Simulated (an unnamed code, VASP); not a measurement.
# Ag: VASP beside the unnamed code

```xyz
1
Lattice="0.0000 2.0431 1.9920 2.0431 0.0000 1.9920 2.0431 2.0431 0.0000" Properties=species:S:1:pos:R:3 pbc="T T T"
Ag    0.0000    0.0000    0.0000
```

Change from the starting cell: strain -0.0250 x Voigt [0, 0, 1, 0, 0, 0], atoms carried along.

Alike in both runs: task single point; functional r2SCAN; k mesh 20 × 20 × 20; occupations gaussian, width 0.15 eV; no spin polarisation.

|  | VASP | unnamed code |
| --- | --- | --- |
| version | VASP 6.6.1 | unnamed code |
| potentials or method | VASP PAW PBE potentials, release 64 (Ag) | scalar-relativistic, plane waves, PAW |
| plane-wave cutoff (eV) | 520 | 500 |
| valence electrons in the cell | 11 | 19 |

The unnamed code gave:

- gap on the k mesh at the Fermi level (eV): none
- pressure (GPa): 4.5
- traceless stress, the component that is largest in VASP (GPa): 0.63

Question: Which values does VASP return?

Answer: gap on the k mesh at the Fermi level (eV): none; pressure (GPa): 4.7; traceless stress, the component that is largest in VASP (GPa): 0.65.

VASP's potentials were made for PBE, not for r2SCAN. A gap of «none» marks a metal or a gap that the smearing closes. With one functional, cell and mesh, what is left measures potentials, basis and numerics. VASP's potentials hold 11 valence electrons a cell and the unnamed code's 19, so a difference there can come from the potentials and not from the codes.

Cost of the runs:

|  | VASP | unnamed code |
| --- | --- | --- |
| wall time | not given | 12 s |
| run on | 1 core | 1 thread |
| processor | Intel Xeon 6975P-C (Granite Rapids) | Intel Xeon Platinum 8488C (Sapphire Rapids) |
| launch command | `mpirun -np 1 vasp_std > vasp.out` | `dft run input.yaml --threads 1 --pin off --max-ram 2560MiB --backend cpu --events-out ev --progress --plain --runs-dir out` |

Each run was timed once on a host shared with other jobs, which can slow it. A time includes anything else that the run computed. The unnamed code was a development build.
